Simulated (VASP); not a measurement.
# RuSe (P-6m2) in VASP: single point with PBE

Aim: the single point of RuSe with PBE.

Everything below comes from runs of VASP 6.6.1. Logs are shortened: lines on timing, memory, paths and dates and some standing lists are left out, and cuts for length are marked.

**1. The cell of the first run**

The structure is hexagonal, space group P-6m2 (No. 187). The conventional cell has a = 3.471 Å, b = 3.471 Å, c = 3.385 Å, α = 90.00°, β = 90.00°, γ = 120.00°. Ru (site symmetry -6m2) has 6 Se at 2.62 Å and 8 Ru at 3.39 to 3.47 Å within 3.5 Å. Within 3.5 Å of Se (site symmetry -6m2) lie 6 Ru at 2.62 Å and 8 Se at 3.39 to 3.47 Å.

**2. Single point, PBE, collinear spin, ferromagnetic start**

The input, INCAR:

```
ALGO     = Normal         # electronic algorithm
EDIFF    = 1E-6           # SCF threshold, eV
ENCUT    = 500            # plane-wave cutoff, eV
GGA      = PE             # functional
GGA_COMPAT= F            
ISIF     = 2              # what is computed and relaxed
ISMEAR   = 0              # smearing method
ISPIN    = 2              # spin polarisation
LASPH    = T              # aspherical terms in the spheres
LCHARG   = F              # write CHGCAR
LMAXMIX  = 4              # l up to which the mixer works
LORBIT   = 11             # projections on sites
LREAL    = F              # projectors in reciprocal space
LWAVE    = F              # write WAVECAR
MAGMOM   = 1 0            # initial moments
NBANDS   = 21             # bands
NELM     = 200            # most SCF steps
PREC     = Accurate       # precision mode
SIGMA    = 0.1            # smearing width, eV
```

The input, KPOINTS:

```
k-points
0
Gamma
  6 6 6
```

The input, POSCAR:

```
RuSe
1.0
    3.4705751742      0.0000000000      0.0000000000
   -1.7352875871      3.0056062666      0.0000000000
    0.0000000000      0.0000000000      3.3850206196
Ru Se
1 1
Direct
    0.0000000000      0.0000000000      0.0000000000
    0.6666666667      0.3333333333      0.5000000000
```

Potentials or basis: VASP PAW PBE potentials, release 64 (Ru_pv, Se).

Launch:

```
$ cat potpaw_PBE.64/Ru_pv/POTCAR potpaw_PBE.64/Se/POTCAR > POTCAR
$ mpirun -np 1 vasp_std > vasp.out
```

OUTCAR:

```text
EDIFF = 1E-6
   ENCUT = 500
   GGA = PE
   ISIF = 2
   ISMEAR = 0
   ISPIN = 2
   LASPH = T
   LORBIT = 11
   LREAL = F
   NELM = 200
   PREC = Accurate

 ion  position               nearest neighbor table
   1  0.000  0.000  0.000-   2 2.62   2 2.62   2 2.62   2 2.62   2 2.62   2 2.62
   2  0.667  0.333  0.500-   1 2.62   1 2.62   1 2.62   1 2.62   1 2.62   1 2.62

  LATTYP: Found a hexagonal cell.
 ALAT       =     3.4705751742
 C/A-ratio  =     0.9753485949

  Lattice vectors:

 A1 = (   3.4705751742,   0.0000000000,   0.0000000000)
 A2 = (  -1.7352875871,   3.0056062666,   0.0000000000)
 A3 = (   0.0000000000,   0.0000000000,   3.3850206196)

Analysis of symmetry for initial positions (statically):
=====================================================================
 Subroutine PRICEL returns:
 Original cell was already a primitive cell.

 Routine SETGRP: Setting up the symmetry group for a
 hexagonal supercell.

 Subroutine GETGRP returns: Found 12 space group operations
 (whereof 12 operations were pure point group operations)
 out of a pool of 24 trial point group operations.

The static configuration has the point symmetry D_3h.

Analysis of symmetry for dynamics (positions and initial velocities):
=====================================================================
 Subroutine PRICEL returns:
 Original cell was already a primitive cell.

 Routine SETGRP: Setting up the symmetry group for a
 hexagonal supercell.

 Subroutine GETGRP returns: Found 12 space group operations
 (whereof 12 operations were pure point group operations)
 out of a pool of 24 trial point group operations.

The dynamic configuration has the point symmetry D_3h.

Analysis of structural, dynamic, and magnetic symmetry:
=====================================================================
 Subroutine PRICEL returns:
 Original cell was already a primitive cell.

 Routine SETGRP: Setting up the symmetry group for a
 hexagonal supercell.

 Subroutine GETGRP returns: Found 12 space group operations
 (whereof 12 operations were pure point group operations)
 out of a pool of 24 trial point group operations.

The overall configuration has the point symmetry D_3h.

 Subroutine INISYM returns: Found 12 space group operations
 (whereof 12 operations are pure point group operations),
 and found     1 'primitive' translations

----------------------------------------------------------------------------------------

                                     Primitive cell

  volume of cell :      35.3098

  direct lattice vectors                    reciprocal lattice vectors
     3.470575174  0.000000000  0.000000000     0.288136678  0.166355788  0.000000000
    -1.735287587  3.005606267  0.000000000     0.000000000  0.332711577  0.000000000
     0.000000000  0.000000000  3.385020620     0.000000000  0.000000000  0.295419175

  length of vectors
     3.470575174  3.470575174  3.385020620     0.332711577  0.332711577  0.295419175

  position of ions in fractional coordinates (direct lattice)
     0.000000000  0.000000000  0.000000000
     0.666666667  0.333333333  0.500000000

  ion indices of the primitive-cell ions
   primitive index   ion index
                 1           1
                 2           2

----------------------------------------------------------------------------------------

 KPOINTS: k-points

Automatic generation of k-mesh.
 Grid dimensions read from file:
 generate k-points for:    6    6    6

 Generating k-lattice:

  Cartesian coordinates                     Fractional coordinates (reciprocal lattice)
     0.048022780  0.027725965  0.000000000     0.166666667 -0.000000000  0.000000000
     0.000000000  0.055451929  0.000000000     0.000000000  0.166666667  0.000000000
     0.000000000  0.000000000  0.049236529     0.000000000  0.000000000  0.166666667

  Length of vectors
     0.055451929  0.055451929  0.049236529

  Shift w.r.t. Gamma in fractional coordinates (k-lattice)
     0.000000000  0.000000000  0.000000000

 Subroutine IBZKPT returns following result:
 ===========================================

 Found     28 irreducible k-points:

 Following reciprocal coordinates:
            Coordinates               Weight
  0.000000  0.000000  0.000000      1.000000
  0.166667  0.000000  0.000000      6.000000
  0.333333  0.000000  0.000000      6.000000
  0.500000  0.000000  0.000000      3.000000
  0.166667  0.166667  0.000000      6.000000
  0.333333  0.166667  0.000000     12.000000
[... 16 lines left out ...]
  0.166667  0.000000  0.500000      6.000000
  0.333333  0.000000  0.500000      6.000000
 [... further k-points ...]
   k-points           NKPTS =     28   k-points in BZ     NKDIM =     28   number of bands    NBANDS=     21
   number of dos      NEDOS =    301   number of ions     NIONS =      2
   total plane-waves  NPLWV =  21952
   dimension x,y,z NGX =    28 NGY =   28 NGZ =   28
   dimension x,y,z NGXF=    56 NGYF=   56 NGZF=   56
   ions per type =               1   1
   NGX,Y,Z   is equivalent  to a cutoff of  13.41, 13.41, 13.75 a.u.
   NGXF,Y,Z  is equivalent  to a cutoff of  26.82, 26.82, 27.50 a.u.
 SYSTEM =  unknown system
   PREC   = accura    normal or accurate (medium, high low for compatibility)
   ISTART =      0    job   : 0-new  1-cont  2-samecut
   ICHARG =      2    charge: 1-file 2-atom 10-const
   ISPIN  =      2    spin polarized calculation?
   LNONCOLLINEAR =      F non collinear calculations
   LSORBIT =      F    spin-orbit coupling
   LASPH  =      T    aspherical Exc in radial PAW
   ENCUT  =  500.0 eV  36.75 Ry    6.06 a.u.   6.33  6.33  6.17*2*pi/ulx,y,z
   NELM   =    200;   NELMIN=  2; NELMDL= -5     # of ELM steps
   EDIFF  = 0.1E-05   stopping-criterion for ELM
   LREAL  =      F    real-space projection
   EDIFFG = 0.1E-04   stopping-criterion for IOM
   NSW    =      0    number of steps for IOM
   IBRION =     -1    ionic relax: 0-MD 1-quasi-New 2-CG
   NFREE  =      0    steps in history (QN), initial steepest desc. (CG)
   ISIF   =      2    stress and relaxation
   ISYM   =      2    0-nonsym 1-usesym 2-fastsym
   POTIM  = 0.5000    time-step for ionic-motion
   TEBEG  =    0.0;   TEEND  =   0.0 temperature during run
   PSTRESS=    0.0 pullay stress
   NELECT =      20.0000    total number of electrons
   NUPDOWN=      -1.0000    fix difference up-down
   EMIN   =  10.00;   EMAX   =-10.00  energy-range for DOS
   EFERMI =   0.00;   METHOD = LEGACY
   ISMEAR =     0;   SIGMA  =   0.10  broadening in eV -4-tet -1-fermi 0-gaus
   EFERMI_NEDOS =   21; number of points for ismear=-14 and -15
   IALGO  =     38    algorithm
   IMIX   =      4    mixing-type and parameters
     AMIX     =   0.40;   BMIX     =  1.00
     AMIX_MAG =   1.60;   BMIX_MAG =  1.00
  volume/ion in A,a.u.               =      17.65       119.14
  Fermi-wavevector in a.u.,A,eV,Ry     =   1.354523  2.559678 24.963070  1.834734
  Thomas-Fermi vector in A             =   2.481688
   LORBIT       =     11    0 simple, 1 ext, 2 COOP (PROOUT), +10 PAW based schemes
   GGA     = PE    functional components
   LHFCALC =     F    Hartree Fock is set to
   AEXX    =    0.0000 exact exchange contribution
   IVDW    =     0    specifies the selected vdW correction
   LEPSILON=     F    determine dielectric tensor
   LRPA    =     F    only Hartree local field effects (RPA)
 spin polarized calculation
 Gauss-broadening in eV      SIGMA  =   0.10
  energy-cutoff  :      500.00
  volume of cell :       35.31
 maximum number of plane-waves:       912
 NGX is ok and might be reduce to    28

 number of electron      20.0000004 magnetization       0.0119117

 number of electron      20.0000004 magnetization      -0.0091299

 Free energy of the ion-electron system (eV)
  ---------------------------------------------------
  ext. energy  EPLUGINS =         0.00000000
  ---------------------------------------------------
  free energy    TOTEN  =       -11.94191690 eV

  energy without entropy =      -11.92570300  energy(sigma->0) =      -11.93380995

 E-fermi :   8.3680     XC(G=0): -11.7209

 val. band max:        8.3669694688   @ k =   0.5000   0.0000   0.0000
 cond. band min:       8.3733235189   @ k =   0.5000   0.0000   0.0000
 fundamental gap:      0.0063540501
 Fermi energy:         8.3680391374

 spin component 1

 k-point     1 :       0.0000    0.0000    0.0000
  band No.  band energies     occupation
      1     -34.0570      1.00000
      2     -33.9527      1.00000
      3     -33.9527      1.00000
      4      -7.2719      1.00000
      5       4.6283      1.00000
      6       4.6283      1.00000
[... 13 lines left out ...]
     20      23.0152      0.00000
     21      23.7754      0.00000
[... 529 lines left out ...]
 k-point    24 :       0.3333    0.0000    0.5000
  band No.  band energies     occupation
      1     -34.1069      1.00000
      2     -33.9897      1.00000
      3     -33.9579      1.00000
      4      -5.6056      1.00000
      5       1.8066      1.00000
      6       3.0905      1.00000
[... 13 lines left out ...]
     20      26.6053      0.00000
     21      26.8084      0.00000

 [... further k-points ...]

 spin component 2

 k-point     1 :       0.0000    0.0000    0.0000
  band No.  band energies     occupation
      1     -34.0639      1.00000
      2     -33.9590      1.00000
      3     -33.9590      1.00000
      4      -7.2722      1.00000
      5       4.6255      1.00000
      6       4.6255      1.00000
[... 13 lines left out ...]
     20      23.0148      0.00000
     21      23.7741      0.00000
[... 529 lines left out ...]
 k-point    24 :       0.3333    0.0000    0.5000
  band No.  band energies     occupation
      1     -34.1139      1.00000
      2     -33.9960      1.00000
      3     -33.9642      1.00000
      4      -5.6059      1.00000
      5       1.8055      1.00000
      6       3.0894      1.00000
[... 13 lines left out ...]
     20      26.6040      0.00000
     21      26.8079      0.00000

 [... further k-points ...]

------------------------ aborting loop because EDIFF is reached ----------------------------------------

  FORCE on cell =-STRESS in cart. coord.  units (eV):
  Direction    XX          YY          ZZ          XY          YZ          ZX
  --------------------------------------------------------------------------------------
  -------------------------------------------------------------------------------------
  Total       -1.2793749     -1.2793749     -1.7772077      0.0000000     -0.0000000      0.0000000
  in kB      -58.0515113    -58.0515113    -80.6406281      0.0000000     -0.0000000      0.0000000
  external PRESSURE =     -65.5812169 kB  Pullay stress =       0.0000000 kB

 VOLUME and BASIS-vectors are now :
 -----------------------------------------------------------------------------
  energy-cutoff  :      500.00
  volume of cell :       35.31
      direct lattice vectors                 reciprocal lattice vectors
     3.470575174  0.000000000  0.000000000     0.288136678  0.166355788  0.000000000
    -1.735287587  3.005606267  0.000000000     0.000000000  0.332711577  0.000000000
     0.000000000  0.000000000  3.385020620     0.000000000  0.000000000  0.295419175

 POSITION                                       TOTAL-FORCE (eV/Angst)
 -----------------------------------------------------------------------------------
      0.00000      0.00000      0.00000        -0.000000     -0.000000      0.000000
      1.73529      1.00187      1.69251         0.000000      0.000000      0.000000
 -----------------------------------------------------------------------------------
    total drift:                               -0.000000      0.000000      0.000000

  FREE ENERGIE OF THE ION-ELECTRON SYSTEM (eV)
  ---------------------------------------------------
  free  energy   TOTEN  =       -11.9419169016 eV

  energy  without entropy=      -11.9257030018  energy(sigma->0) =      -11.93380995

 total charge

# of ion       s       p       d       tot
------------------------------------------
    1        0.232   6.144   6.131  12.508
    2        1.464   2.214   0.106   3.785
--------------------------------------------------
tot          1.697   8.358   6.238  16.292

 magnetization (x)

# of ion       s       p       d       tot
------------------------------------------
    1       -0.000  -0.000  -0.008  -0.009
    2       -0.000   0.000  -0.000  -0.000
--------------------------------------------------
tot         -0.000   0.000  -0.008  -0.009
```

Run time: 92 s. Hardware: 1 thread of Intel Xeon 8481C, shared host; peak memory 0.19 GiB.

Results:

* Free energy: -11.9419 eV
* Pressure: -6.6 GPa
* Band gap on the k mesh: zero (filled and empty bands overlap)
* Net moment: -0.01 μB per cell
* Valence electrons inside the program's atomic spheres: Ru 12.51; Se 3.79

Levels at points of the mesh, in eV from the Fermi level:
Spin up:
```
           k point  band 6  band 7  band 8  band 9  band 10  band 11  band 12  band 13  band 14  band 15
(0.00, 0.00, 0.00)   -3.74   -3.35   -2.29   -1.05    -1.05     1.53     1.53     2.46     7.51     8.26
(0.50, 0.00, 0.00)   -4.16   -3.06   -2.89   -1.33    -0.16     0.01     2.26     4.33     7.16     9.77
(0.00, 0.00, 0.50)   -3.33   -3.33   -1.93   -1.93    -0.36     1.02     1.02     5.85     7.42    11.98
(0.50, 0.00, 0.50)   -5.94   -4.70   -1.49   -0.39    -0.08     0.46     2.68     2.94     5.64     7.46
```
Spin down:
```
           k point  band 8  band 9  band 10  band 11  band 12  band 13
(0.00, 0.00, 0.00)   -2.29   -1.06    -1.06     1.53     1.53     2.46
(0.50, 0.00, 0.00)   -2.89   -1.34    -0.17     0.00     2.26     4.33
(0.00, 0.00, 0.50)   -1.93   -1.93    -0.37     1.02     1.02     5.85
(0.50, 0.00, 0.50)   -1.49   -0.39    -0.09     0.45     2.67     2.94
```

Caveat: the cell stands under tension; an empty level that is flat over the whole mesh can mark a ghost state of the potentials, or a narrow d or f band.
